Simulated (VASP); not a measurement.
Write the native input for VASP 6.6.1 that does the following.

```
Task                   : single point
Functional             : PBE
Potentials or basis    : VASP PAW PBE potentials, release 64 (Cs_sv, Nd_3, Br), 4f in core
Cutoff                 : 500 eV
k mesh                 : 4 × 4 × 2
Occupations            : gaussian, width 0.1 eV
Spin                   : no spin polarisation
Dipole correction      : no
Mended                 : yes
Further INCAR settings : ALGO = Normal; EDIFF = 1e-06; NBANDS = 33
```

The structure of CsNdBr4 lies in POSCAR:

```
CsNdBr4
1.0
    5.6566187912      0.0000000000      0.0000000000
    0.0000000000      5.6566187912      0.0000000000
    0.0000000000      0.0000000000     10.4853049068
Cs Nd Br
1 1 4
Direct
    0.0000000000      0.0000000000      0.0000000000
    0.5000000000      0.5000000000      0.5000000000
    0.0000000000      0.0000000000      0.6604344620
    0.0000000000      0.0000000000      0.3395655380
    0.5000000000      0.0000000000      0.0000000000
    0.0000000000      0.5000000000      0.0000000000
```

The cell was built from a structure type or drawn by symmetry, and may not be a known phase.

The input as run:

INCAR

```
SYSTEM = CsNdBr4
PREC = Accurate
ENCUT = 500
EDIFF = 1E-6
ISMEAR = 0
SIGMA = 0.1
LREAL = .FALSE.
LASPH = .TRUE.
NELM = 200
ALGO = Normal
ISIF = 2
LWAVE = .FALSE.
LCHARG = .TRUE.
GGA = PE
LELF = .TRUE.
LVHAR = .TRUE.
NBANDS = 33
GGA_COMPAT = .FALSE.
LMAXMIX = 6
```

KPOINTS

```
Automatic mesh
0
G
  4 4 2
  0 0 0
```

Potentials or basis: VASP PAW PBE potentials, release 64 (Cs_sv, Nd_3, Br), 4f in core.

The run is started by

```console
$ cat potpaw_PBE.64/Cs_sv/POTCAR potpaw_PBE.64/Nd_3/POTCAR potpaw_PBE.64/Br/POTCAR > POTCAR
$ mpirun -np 1 vasp_std > vasp.out
```

Results of the run:

The pressure is 0.4 GPa and the largest force is 0.010 eV/Å.

Caveat: the run has no spin polarisation.

It took 3.1 min on 1 thread of Intel(R) Xeon(R) 6975P-C (Granite Rapids), with other jobs on the host, peak memory 0.45 GiB.
